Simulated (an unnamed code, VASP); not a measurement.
## SiNi3 in VASP and in the unnamed code

INCAR

```
SYSTEM = SiNi3
ALGO = Normal
EDIFF = 1E-6
ENCUT = 600
GGA = PE
GGA_COMPAT = .FALSE.
ISIF = 2
ISMEAR = -1
ISPIN = 2
LASPH = .TRUE.
LCHARG = .FALSE.
LDAU = .TRUE.
LDAUJ = 0 0
LDAUL = 2 -1
LDAUPRINT = 1
LDAUTYPE = 2
LDAUU = 1.17 0
LMAXMIX = 4
LORBIT = 11
LREAL = .FALSE.
LWAVE = .FALSE.
MAGMOM = 0 0 0 0 0 0 0 0
NBANDS = 48
NELM = 200
PREC = Accurate
SIGMA = 0.1
```

File KPOINTS:

```
k-points
0
G
  4 4 5
  0 0 0
```

The input POSCAR:

```
SiNi3
1.0
   -3.6048095700     -3.6048095700      0.0000000000
   -3.6048095700      3.6048095700      0.0000000000
    0.0000000000      0.0000000000     -3.6048095700
Ni Si
6 2
Direct
    0.7500000000      0.2500000000      0.5000000000
    0.2500000000      0.7500000000      0.5000000000
    0.7500000000      0.7500000000      0.5000000000
    0.2500000000      0.2500000000      0.5000000000
    0.0000000000      0.5000000000      0.0000000000
    0.5000000000      0.0000000000      0.0000000000
    0.0000000000      0.0000000000      0.0000000000
    0.5000000000      0.5000000000      0.0000000000
```

Input for the unnamed code:

```yaml
crystal:
  lattice:
    - [3.60480957, 3.60480957, 0.0]
    - [3.60480957, -3.60480957, 0.0]
    - [0.0, 0.0, 3.60480957]
  atoms:
    - { symbol: Ni, position: [0.25, 0.75, 0.5] }
    - { symbol: Ni, position: [0.75, 0.25, 0.5] }
    - { symbol: Ni, position: [0.25, 0.25, 0.5] }
    - { symbol: Ni, position: [0.75, 0.75, 0.5] }
    - { symbol: Ni, position: [0.0, 0.5, 0.0] }
    - { symbol: Ni, position: [0.5, 0.0, 0.0] }
    - { symbol: Si, position: [0.0, 0.0, 0.0] }
    - { symbol: Si, position: [0.5, 0.5, 0.0] }
kpoints:
  mp_grid: { grid: [4, 4, 5], shift: [0, 0, 0] }
magnetization:
  spin_polarized: true
scf:
  occupations: { method: fermi_dirac }
hamiltonian:
  pseudopotentials: { kind: paw }
  xc: pbe
  hubbard: { projectors: atomic, sites: [{ species: Ni, l: d, u_eff: 1.17 }] }
basis:
  ecutwfc: 420
output:
  forces: true
  stress: true
  eigenvalues: true
  write_density: true
  write_potential: true
  elf: true
  volumetric_format: npy
```

Alike in both runs: task single point; functional PBE; k mesh 4 × 4 × 5; collinear spin; Hubbard terms Ni d U = 1.17 eV.

|  | VASP | unnamed code |
| --- | --- | --- |
| version | VASP 6.6.1 | unnamed code |
| potentials or method | VASP PAW PBE potentials, release 64 (Ni, Si) | PAW plane waves |
| plane-wave cutoff (eV) | 600 | 420 |
| occupations | fermi-dirac, width 0.1 eV | fermi-dirac |
| valence electrons in the cell | 68 | 116 |

The unnamed code gave:

| Property | Result |
| --- | --- |
| gap on the k mesh at the Fermi level (eV) | none |
| pressure (GPa) | -15.2 |

Task: Which values does VASP return?

Result: gap on the k mesh at the Fermi level (eV): none; pressure (GPa): -16.2.

The programs project onto different local orbitals, so the same U acts differently, and such runs can settle in different states. A gap of «none» marks a metal or a gap that the smearing closes. VASP's potentials hold 68 valence electrons a cell and the unnamed code's 116, so a difference there can come from the potentials and not from the codes. The unnamed code's warnings: filled band counts differ across k points, no starting moments, stability check not made.

How long it took:

- unnamed code: 35 s of wall time on 1 thread of an Arm Neoverse V2, started by `dft run input.yaml --threads 1 --pin off --max-ram 2560MiB --backend cpu --events-out ev --progress --plain --runs-dir out`.

Each run was timed once on a host shared with other jobs, which can slow it. A time includes anything else that the run computed. The unnamed code was a development build. These times show the scale of the cost.
